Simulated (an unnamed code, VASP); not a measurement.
**One calculation of Hf, two programs**

The input POSCAR:

```
Hf
1.0
   -1.8952500000      1.8952500000      1.7147500000
    1.8952500000     -1.8952500000      1.7147500000
    1.8952500000      1.8952500000     -1.7147500000
Hf
1
Direct
    0.0000000000      0.0000000000      0.0000000000
```

File INCAR.step1:

```
PREC = Accurate
ENCUT = 520
ISMEAR = 0
SIGMA = 0.15
LREAL = F
LASPH = T
NELM = 100
NBANDS = 11
GGA = PE
ALGO = Normal
EDIFF = 1E-4
LWAVE = T
LCHARG = F
```

INCAR.step2

```
PREC = Accurate
ENCUT = 520
EDIFF = 1E-6
ISMEAR = 0
SIGMA = 0.15
LREAL = F
LASPH = T
NELM = 100
ALGO = Normal
ISIF = 2
LWAVE = F
LCHARG = F
METAGGA = R2SCAN
LMIXTAU = T
NBANDS = 11
ISTART = 1
```

Contents of KPOINTS:

```
regular mesh
0
Gamma
  18 18 18
```

Input for the unnamed code:

```yaml
crystal:
  lattice:
    - [-1.89525, 1.89525, 1.71475]
    - [1.89525, -1.89525, 1.71475]
    - [1.89525, 1.89525, -1.71475]
  atoms:
    - { symbol: Hf, position: [0.0, 0.0, 0.0] }
basis:
  ecutwfc: 500
kpoints:
  mp_grid: { grid: [18, 18, 18] }
hamiltonian:
  xc: r2scan
scf:
  occupations: { method: gaussian, width: 0.15 }
output:
  forces: true
  stress: true
  eigenvalues: true
```

Change from the starting cell: strain +0.050 along x and y, -0.050 along z, atoms carried along.

Alike in both runs: task single point; functional r2SCAN; k mesh 18 × 18 × 18; occupations gaussian, width 0.15 eV; no spin polarisation.

```csv
,VASP,unnamed code
version,VASP 6.6.1,unnamed code
potentials or method,"VASP PAW PBE potentials, release 64 (Hf_pv)","scalar-relativistic, plane waves, PAW"
plane-wave cutoff (eV),520,500
valence electrons in the cell,10,26
```

VASP gave:

```
gap on the k mesh at the Fermi level (eV)                     : none
pressure (GPa)                                                : -9.5
traceless stress, the component that is largest in VASP (GPa) : -1.57
```

**Question.** Estimate the unnamed code's values.

**Answer.** gap on the k mesh at the Fermi level (eV): none; pressure (GPa): -9.0; traceless stress, the component that is largest in VASP (GPa): -1.64.

VASP's potentials were made for PBE, not for r2SCAN. A gap of «none» marks a metal or a gap that the smearing closes. VASP's potentials hold 10 valence electrons a cell and the unnamed code's 26, so a difference there can come from the potentials and not from the codes.

Neither program's run includes spin-orbit coupling.

Time and hardware:

|  | unnamed code | VASP |
| --- | --- | --- |
| wall time | 25 s | not given |
| run on | 1 thread | 1 core |
| processor | Arm Neoverse V1 | Intel Xeon Platinum 8259CL (Skylake/Cascade Lake) |
| launch command | `dft run input.yaml --threads 1 --pin off --max-ram 2560MiB --backend cpu --events-out ev --progress --plain --runs-dir out` | `mpirun -np 1 vasp_std > vasp.out` |

Each time is that of a single run on a host shared with other jobs, which can slow it. A run may also have computed things that aren't shown. The unnamed code was a development build.
